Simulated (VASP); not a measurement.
A run of VASP 6.6.1 is set up as follows.

Contents of POSCAR:

```
TiTe2
1.0
    3.7516502429      0.0000000000      0.0000000000
   -1.8758251215      3.2490244165      0.0000000000
    0.0000000000      0.0000000000      6.4543879477
Te Ti
2 1
Direct
    0.3333333333      0.6666666667      0.7372000000
    0.6666666667      0.3333333333      0.2628000000
    0.0000000000      0.0000000000      0.0000000000
```

INCAR.step1

```
SYSTEM = TiTe2
  PREC = Accurate
  ENCUT = 550
  ISMEAR = -1
  SIGMA = 0.05
  LREAL = .False.
  LASPH = .True.
  NELM = 120
  NBANDS = 19
  GGA = PE
  ALGO = Normal
  EDIFF = 1E-5
  LWAVE = .True.
  LCHARG = .False.
  GGA_COMPAT = .False.
```

INCAR.step2

```
SYSTEM = TiTe2
  PREC = Accurate
  ENCUT = 550
  EDIFF = 1E-6
  ISMEAR = -1
  SIGMA = 0.05
  LREAL = .False.
  LASPH = .True.
  NELM = 120
  ALGO = Normal
  ISIF = 2
  LWAVE = .False.
  LCHARG = .False.
  METAGGA = R2SCAN
  LMIXTAU = .True.
  NBANDS = 19
  ISTART = 1
  GGA_COMPAT = .False.
```

File KPOINTS:

```
Automatic mesh
0
Gamma
  8 8 4
  0 0 0
```

Potentials or basis: VASP PAW PBE potentials, release 64 (Te, Ti_sv).

The run is started by

```console
$ cat potpaw_PBE.64/Te/POTCAR potpaw_PBE.64/Ti_sv/POTCAR > POTCAR
$ cp INCAR.step1 INCAR
$ mpirun -np 1 vasp_std > vasp.out
$ cp INCAR.step2 INCAR
$ mpirun -np 1 vasp_std > vasp.out
```

What does it give for the largest force?

0.018 eV/Å.

What does it give for the pressure?

2.5 GPa.

Predict the band gap on the k mesh.

zero (bands 12 and 13 overlap by 0.69 eV).

Stress tensor (GPa, compression positive):
```
2.71 0.00 0.00
0.00 2.71 0.00
0.00 0.00 2.14
```

Caveat: the PAW data sets were made with another functional, which shifts forces and pressure a little; spin-orbit coupling is left out, which moves the levels of the heavy elements.

The r2SCAN single point behind this (3 atoms in its input) needed 3.9 min on one MPI rank of Intel Xeon (Emerald Rapids). The host was shared with other jobs.
